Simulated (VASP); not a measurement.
# In2Te2O (P1) in VASP: single point with PBE

Aim: the single point of In2Te2O with PBE.

Everything below comes from runs of VASP 6.6.1. Logs are shortened: lines on timing, memory, paths and dates and some standing lists are left out, and cuts for length are marked.

## (1) The cell of the first run

The typed cell holds 10 atoms: a = 4.486 Å, b = 4.459 Å, c = 20.217 Å, α = 89.77°, β = 89.78°, γ = 119.94°.

## (2) Single point, PBE

Input file INCAR:

```
  PREC = Accurate
  ENCUT = 520
  EDIFF = 1E-6
  ISMEAR = 0
  SIGMA = 0.1
  LREAL = F
  LASPH = T
  NELM = 80
  ALGO = Normal
  ISIF = 2
  LWAVE = F
  LCHARG = F
  GGA = PE
  NBANDS = 55
```

Input file KPOINTS:

```
Automatic mesh
0
Gamma
  3 3 1
```

Input file POSCAR:

```
In2Te2O
1.0
    4.4864328668      0.0100179424      0.0088230740
   -2.2341668391      3.8585876913      0.0094390837
    0.0364980891      0.0652383223     20.2170552580
In Te O
4 4 2
Direct
   -0.0231456290     -0.0487182606      0.4065949906
   -0.0164344511     -0.0420087618      0.9063247898
    0.0070103103     -0.0216598927      0.0937361767
   -0.0012247843     -0.0277311045      0.5939962252
    0.3400381999      0.6509424648      0.1573504286
    0.3323839265      0.6451495151      0.6575943864
    0.6477340886      0.2951258060      0.3428109136
    0.6540685200      0.3016256305      0.8425662554
    0.0303008036      0.1258899535     -0.0005867964
    0.0292690155      0.1213846499      0.4996126301
```

Potentials or basis: VASP PAW PBE potentials, release 64 (In_d, Te, O).

Launch:

```console
$ cat potpaw_PBE.64/In_d/POTCAR potpaw_PBE.64/Te/POTCAR potpaw_PBE.64/O/POTCAR > POTCAR
$ mpirun -np 1 vasp_std > vasp.out
```

OUTCAR:

```text
PREC = Accurate
   ENCUT = 520
   EDIFF = 1E-6
   ISMEAR = 0
   LREAL = F
   LASPH = T
   NELM = 80
   ISIF = 2
   GGA = PE

 ion  position               nearest neighbor table
   1  0.977  0.951  0.407-  10 2.00   7 2.85   7 2.90   7 2.91   4 3.79
   2  0.984  0.958  0.906-   9 2.00   8 2.85   8 2.90   8 2.91   3 3.79
   3  0.007  0.978  0.094-   9 2.00   5 2.86   5 2.89   5 2.91   2 3.79
   4  0.999  0.972  0.594-  10 2.00   6 2.86   6 2.88   6 2.91   1 3.79
   5  0.340  0.651  0.157-   3 2.86   3 2.89   3 2.91
   6  0.332  0.645  0.658-   4 2.86   4 2.88   4 2.91
   7  0.648  0.295  0.343-   1 2.85   1 2.90   1 2.91
   8  0.654  0.302  0.843-   2 2.85   2 2.90   2 2.91
   9  0.030  0.126  0.999-   3 2.00   2 2.00
  10  0.029  0.121  0.500-   4 2.00   1 2.00

  LATTYP: Found a triclinic cell.
 ALAT       =     4.4765103948
 B/A-ratio  =     1.0022210006
 C/A-ratio  =     4.5162842657
 COS(alpha) =     0.0037790870
 COS(beta)  =     0.0077764921
 COS(gamma) =     0.5050653533

  Lattice vectors:

 A1 = (  -2.2522660277,  -3.8686056337,  -0.0182621577)
 A2 = (  -4.4864328668,  -0.0100179424,  -0.0088230740)
 A3 = (  -0.0364980891,  -0.0652383223, -20.2170552580)

Analysis of symmetry for initial positions (statically):
=====================================================================
 Subroutine PRICEL returns:
 Original cell was already a primitive cell.

 Routine SETGRP: Setting up the symmetry group for a
 triclinic supercell.

 Subroutine GETGRP returns: Found  1 space group operations
 (whereof  1 operations were pure point group operations)
 out of a pool of  2 trial point group operations.

The static configuration has the point symmetry C_1 .

Analysis of symmetry for dynamics (positions and initial velocities):
=====================================================================
 Subroutine PRICEL returns:
 Original cell was already a primitive cell.

 Routine SETGRP: Setting up the symmetry group for a
 triclinic supercell.

 Subroutine GETGRP returns: Found  1 space group operations
 (whereof  1 operations were pure point group operations)
 out of a pool of  2 trial point group operations.

The dynamic configuration has the point symmetry C_1 .

 Subroutine INISYM returns: Found  1 space group operations
 (whereof  1 operations are pure point group operations),
 and found     1 'primitive' translations

----------------------------------------------------------------------------------------

                                     Primitive cell

  volume of cell :     350.4306

  direct lattice vectors                    reciprocal lattice vectors
     4.486432867  0.010017942  0.008823074     0.222608024  0.128894618 -0.000817806
    -2.234166839  3.858587691  0.009439084    -0.000576313  0.258830529 -0.000834179
     0.036498089  0.065238322 20.217055258    -0.000096881 -0.000177097  0.049463934

  length of vectors
     4.486452727  4.458731830 20.217193461     0.257233015  0.258832515  0.049464346

  position of ions in fractional coordinates (direct lattice)
     0.976854371  0.951281739  0.406594991
     0.983565549  0.957991238  0.906324790
     0.007010310  0.978340107  0.093736177
     0.998775216  0.972268896  0.593996225
     0.340038200  0.650942465  0.157350429
     0.332383927  0.645149515  0.657594386
     0.647734089  0.295125806  0.342810914
     0.654068520  0.301625630  0.842566255
     0.030300804  0.125889953  0.999413204
     0.029269015  0.121384650  0.499612630

  ion indices of the primitive-cell ions
   primitive index   ion index
                 1           1
                 2           2
                 3           3
                 4           4
                 5           5
                 6           6
                 7           7
                 8           8
                 9           9
                10          10

----------------------------------------------------------------------------------------

 KPOINTS: Automatic mesh

Automatic generation of k-mesh.
 Grid dimensions read from file:
 generate k-points for:    3    3    1

 Generating k-lattice:

  Cartesian coordinates                     Fractional coordinates (reciprocal lattice)
     0.074202675  0.042964873 -0.000272602     0.333333333 -0.000000000  0.000000000
    -0.000192104  0.086276843 -0.000278060    -0.000000000  0.333333333  0.000000000
    -0.000096881 -0.000177097  0.049463934    -0.000000000  0.000000000  1.000000000

  Length of vectors
     0.085744338  0.086277505  0.049464346

  Shift w.r.t. Gamma in fractional coordinates (k-lattice)
     0.000000000  0.000000000  0.000000000

 Subroutine IBZKPT returns following result:
 ===========================================

 Found      5 irreducible k-points:

 Following reciprocal coordinates:
            Coordinates               Weight
  0.000000  0.000000  0.000000      1.000000
  0.333333 -0.000000 -0.000000      2.000000
  0.000000  0.333333  0.000000      2.000000
  0.333333  0.333333 -0.000000      2.000000
 -0.333333  0.333333  0.000000      2.000000
   k-points           NKPTS =      5   k-points in BZ     NKDIM =      5   number of bands    NBANDS=     55
   number of dos      NEDOS =    301   number of ions     NIONS =     10
   total plane-waves  NPLWV = 194400
   dimension x,y,z NGX =    36 NGY =   36 NGZ =  150
   dimension x,y,z NGXF=    72 NGYF=   72 NGZF=  300
   ions per type =               4   4   2
   NGX,Y,Z   is equivalent  to a cutoff of  13.34, 13.42, 12.33 a.u.
   NGXF,Y,Z  is equivalent  to a cutoff of  26.68, 26.85, 24.67 a.u.
 SYSTEM =  unknown system
   PREC   = accura    normal or accurate (medium, high low for compatibility)
   ISTART =      0    job   : 0-new  1-cont  2-samecut
   ICHARG =      2    charge: 1-file 2-atom 10-const
   ISPIN  =      1    spin polarized calculation?
   LNONCOLLINEAR =      F non collinear calculations
   LSORBIT =      F    spin-orbit coupling
   LASPH  =      T    aspherical Exc in radial PAW
   ENCUT  =  520.0 eV  38.22 Ry    6.18 a.u.   8.34  8.29 37.59*2*pi/ulx,y,z
   NELM   =     80;   NELMIN=  2; NELMDL= -5     # of ELM steps
   EDIFF  = 0.1E-05   stopping-criterion for ELM
   LREAL  =      F    real-space projection
   EDIFFG = 0.1E-04   stopping-criterion for IOM
   NSW    =      0    number of steps for IOM
   IBRION =     -1    ionic relax: 0-MD 1-quasi-New 2-CG
   NFREE  =      0    steps in history (QN), initial steepest desc. (CG)
   ISIF   =      2    stress and relaxation
   ISYM   =      2    0-nonsym 1-usesym 2-fastsym
   POTIM  = 0.5000    time-step for ionic-motion
   TEBEG  =    0.0;   TEEND  =   0.0 temperature during run
   PSTRESS=    0.0 pullay stress
   NELECT =      88.0000    total number of electrons
   NUPDOWN=      -1.0000    fix difference up-down
   EMIN   =  10.00;   EMAX   =-10.00  energy-range for DOS
   EFERMI =   0.00;   METHOD = LEGACY
   ISMEAR =     0;   SIGMA  =   0.10  broadening in eV -4-tet -1-fermi 0-gaus
   EFERMI_NEDOS =   21; number of points for ismear=-14 and -15
   IALGO  =     38    algorithm
   IMIX   =      4    mixing-type and parameters
     AMIX     =   0.40;   BMIX     =  1.00
     AMIX_MAG =   1.60;   BMIX_MAG =  1.00
  volume/ion in A,a.u.               =      35.04       236.48
  Fermi-wavevector in a.u.,A,eV,Ry     =   1.032845  1.951794 14.514263  1.066768
  Thomas-Fermi vector in A             =   2.167062
   LORBIT       =      0    0 simple, 1 ext, 2 COOP (PROOUT), +10 PAW based schemes
   GGA     = PE    functional components
   LHFCALC =     F    Hartree Fock is set to
   AEXX    =    0.0000 exact exchange contribution
   IVDW    =     0    specifies the selected vdW correction
   LEPSILON=     F    determine dielectric tensor
   LRPA    =     F    only Hartree local field effects (RPA)
 non-spin polarized calculation
 Gauss-broadening in eV      SIGMA  =   0.10
  energy-cutoff  :      520.00
  volume of cell :      350.43
 maximum number of plane-waves:      9459
 NGX is ok and might be reduce to    36

 number of electron      88.0000001 magnetization

 Free energy of the ion-electron system (eV)
  ---------------------------------------------------
  ext. energy  EPLUGINS =         0.00000000
  ---------------------------------------------------
  free energy    TOTEN  =       -37.97844460 eV

  energy without entropy =      -37.97844460  energy(sigma->0) =      -37.97844460

 E-fermi :   2.7233     XC(G=0):  -7.8589

 val. band max:        2.2815669270   @ k =   0.0000   0.0000   0.0000
 cond. band min:       3.2974415861   @ k =   0.0000   0.0000   0.0000
 fundamental gap:      1.0158746591
 Fermi energy:         2.7233095046

 k-point     1 :       0.0000    0.0000    0.0000
  band No.  band energies     occupation
      1     -14.7878      2.00000
      2     -14.7876      2.00000
      3     -11.5094      2.00000
      4     -11.5085      2.00000
      5     -11.4262      2.00000
      6     -11.4261      2.00000
[... 47 lines left out ...]
     54       6.9670      0.00000
     55       7.1815      0.00000

 k-point     2 :       0.3333   -0.0000   -0.0000
  band No.  band energies     occupation
      1     -14.7794      2.00000
      2     -14.7792      2.00000
      3     -11.5055      2.00000
      4     -11.5054      2.00000
      5     -11.4627      2.00000
      6     -11.4611      2.00000
[... 47 lines left out ...]
     54       7.9367      0.00000
     55       8.1582      0.00000

 k-point     3 :       0.0000    0.3333    0.0000
  band No.  band energies     occupation
      1     -14.7794      2.00000
      2     -14.7792      2.00000
      3     -11.5315      2.00000
      4     -11.5308      2.00000
      5     -11.4790      2.00000
      6     -11.4787      2.00000
[... 47 lines left out ...]
     54       8.0250      0.00000
     55       8.1415      0.00000

 k-point     4 :       0.3333    0.3333   -0.0000
  band No.  band energies     occupation
      1     -14.7753      2.00000
      2     -14.7750      2.00000
      3     -11.5314      2.00000
      4     -11.5303      2.00000
      5     -11.4759      2.00000
      6     -11.4754      2.00000
[... 47 lines left out ...]
     54       8.4312      0.00000
     55       8.4638      0.00000

 k-point     5 :      -0.3333    0.3333    0.0000
  band No.  band energies     occupation
      1     -14.7794      2.00000
      2     -14.7791      2.00000
      3     -11.5235      2.00000
      4     -11.5215      2.00000
      5     -11.4675      2.00000
      6     -11.4649      2.00000
[... 47 lines left out ...]
     54       8.0048      0.00000
     55       8.1478      0.00000

------------------------ aborting loop because EDIFF is reached ----------------------------------------

  FORCE on cell =-STRESS in cart. coord.  units (eV):
  Direction    XX          YY          ZZ          XY          YZ          ZX
  --------------------------------------------------------------------------------------
  -------------------------------------------------------------------------------------
  Total        0.0030781     -0.0736311      0.3622127     -0.0059581      0.0235929      0.0300984
  in kB        0.0140732     -0.3366432      1.6560454     -0.0272405      0.1078675      0.1376106
  external PRESSURE =       0.4444918 kB  Pullay stress =       0.0000000 kB

 VOLUME and BASIS-vectors are now :
 -----------------------------------------------------------------------------
  energy-cutoff  :      520.00
  volume of cell :      350.43
      direct lattice vectors                 reciprocal lattice vectors
     4.486432867  0.010017942  0.008823074     0.222608024  0.128894618 -0.000817806
    -2.234166839  3.858587691  0.009439084    -0.000576313  0.258830529 -0.000834179
     0.036498089  0.065238322 20.217055258    -0.000096881 -0.000177097  0.049463934

 POSITION                                       TOTAL-FORCE (eV/Angst)
 -----------------------------------------------------------------------------------
      2.27211      3.70692      8.23775         0.005010     -0.018122     -0.048103
      2.30547      3.76547     18.34094         0.005057     -0.017523     -0.045451
     -2.15090      3.78120      1.90437         0.006652     -0.017874      0.046614
      2.33041      3.80034     12.02684         0.006568     -0.017583      0.048637
      0.07699      2.52539      3.19031         0.000527      0.000939      0.016520
      0.07385      2.53560     13.30364         0.000700      0.000998      0.017246
      2.25917      1.16762      6.93913        -0.000571      0.000949     -0.015372
      2.29130      1.22537     17.04283        -0.000976     -0.000419     -0.016311
     -0.10884      0.55126     20.20665        -0.012113      0.033277     -0.001384
     -0.12165      0.50126     10.10210        -0.010853      0.035357     -0.002396
 -----------------------------------------------------------------------------------
    total drift:                               -0.001141      0.001459     -0.000315

  FREE ENERGIE OF THE ION-ELECTRON SYSTEM (eV)
  ---------------------------------------------------
  free  energy   TOTEN  =       -37.9784446015 eV

  energy  without entropy=      -37.9784446015  energy(sigma->0) =      -37.97844460
```

Wall time 4.3 min (1 thread of Intel Xeon 8259CL, shared host); peak memory 0.46 GiB.

Results:

```yaml
Free_energy: -37.9784 eV
Pressure: 0.0 GPa
Largest_force: 0.052 eV/Å
Band_gap_on_the_k_mesh: 1.02 eV
```

Forces in eV/Å, atoms in the order of the input:
```
In   0.005 -0.018 -0.048
In   0.005 -0.018 -0.045
In   0.007 -0.018  0.047
In   0.007 -0.018  0.049
Te   0.001  0.001  0.017
Te   0.001  0.001  0.017
Te  -0.001  0.001 -0.015
Te  -0.001  0.000 -0.016
O   -0.012  0.033 -0.001
O   -0.011  0.035 -0.002
```

Caveat: the k points lie up to 0.54 Å⁻¹ apart; spin-orbit coupling is left out, which moves the levels of the heavy elements.
